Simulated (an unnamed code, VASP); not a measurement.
YbAl2Ni: VASP beside the unnamed code

```xyz
8
Lattice="1.9939 4.9630 0.0000 1.9939 -4.9630 0.0000 0.0000 0.0000 -6.9407" Properties=species:S:1:pos:R:3 pbc="T T T"
Yb    1.9939   -0.5739   -5.2055
Yb    1.9939    0.5739   -1.7352
Ni    1.9939    2.1687   -5.2055
Ni    1.9939   -2.1687   -1.7352
Al    1.9939   -3.3988   -6.5607
Al    1.9939    3.3988   -3.0904
Al    1.9939    3.3988   -0.3800
Al    1.9939   -3.3988   -3.8503
```

Alike in both runs: functional PBEsol; k mesh 5 × 5 × 3; collinear spin.

The unnamed code relaxed the structure, and its values are those at the end. VASP's run is a single point on that final structure, the one shown.

|  | VASP | unnamed code |
| --- | --- | --- |
| version | VASP 6.6.1 | unnamed code |
| potentials or method | VASP PAW PBE potentials, release 64 (Yb, Ni, Al) | PAW plane waves |
| plane-wave cutoff (eV) | 600 | 420 |
| occupations | fermi-dirac, width 0.1 eV | fermi-dirac |
| valence electrons in the cell | 80 | 96 |

|  | VASP | unnamed code | unnamed code less VASP |
| --- | --- | --- | --- |
| gap on the k mesh at the Fermi level (eV) | none | none | - |
| pressure (GPa) | -3.9 | 0.0 | +3.88 |
| rms of the force components (eV/Å) | 0.004 | 0.001 | -0.0038 |

VASP's potentials were made for PBE, not for PBEsol. A gap of «none» marks a metal or a gap that the smearing closes. One of these differences is far larger than is usual between the two programs; its cause wasn't traced. VASP's potentials hold 80 valence electrons a cell and the unnamed code's 96, so a difference there can come from the potentials and not from the codes. The unnamed code's warnings: no starting moments.

Spin-orbit coupling is off throughout.

Time and hardware:

- unnamed code: 42 s of wall time on 1 thread of an AMD EPYC 9R45 (Zen 5), started by `dft run input.yaml --threads 1 --pin off --max-ram 2560MiB --backend cpu --events-out ev --progress --plain --runs-dir out`.

Each time is that of a single run on a shared host, so it is rough. The unnamed code's time covers its whole relaxation, of 8 steps. The unnamed code was a development build.
